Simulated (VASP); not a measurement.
Set up this calculation in VASP 6.6.1, as the native input.

```yaml
Task: single point
Functional: PBEsol
Potentials_or_basis: VASP PAW PBE potentials, release 64 (Ir)
Cutoff: 500 eV
k_mesh: 16 × 16 × 16
Occupations: gaussian, width 0.05 eV
Spin: no spin polarisation
Dipole_correction: no
Further_INCAR_settings: ALGO = Normal; EDIFF = 1e-06; NBANDS = 10
```

The structure of Ir lies in POSCAR:

```
Ir
1.0
    0.0000000000      1.9086626224      1.9086626224
    1.9086626224      0.0000000000      1.9086626224
    1.9086626224      1.9086626224      0.0000000000
Ir
1
Direct
    0.0000000000      0.0000000000      0.0000000000
```

These files were run (other wordings do the same):

INCAR

```
PREC = Accurate
ENCUT = 500
EDIFF = 1E-6
ISMEAR = 0
SIGMA = 0.05
LREAL = False
LASPH = True
NELM = 120
ALGO = Normal
ISIF = 2
LWAVE = False
LCHARG = False
GGA = PS
NBANDS = 10
GGA_COMPAT = False
```

KPOINTS

```
Automatic mesh
0
Gamma
  16 16 16
```

Potentials or basis: VASP PAW PBE potentials, release 64 (Ir).

Command:

```console
$ cat potpaw_PBE.64/Ir/POTCAR > POTCAR
$ mpirun -np 1 vasp_std > vasp.out
```

It gave:

The pressure is 5.3 GPa. The band gap on the k mesh is zero (an odd number of electrons rules out a gap without spin polarisation).

Caveat: the cell stands under pressure; the PAW data sets were made with another functional, which shifts forces and pressure a little; spin-orbit coupling is left out, which moves the levels of the heavy elements.

Wall time 12 s on 1 thread of Intel(R) Xeon(R) Processor (Emerald Rapids) (shared host), peak memory 0.14 GiB.
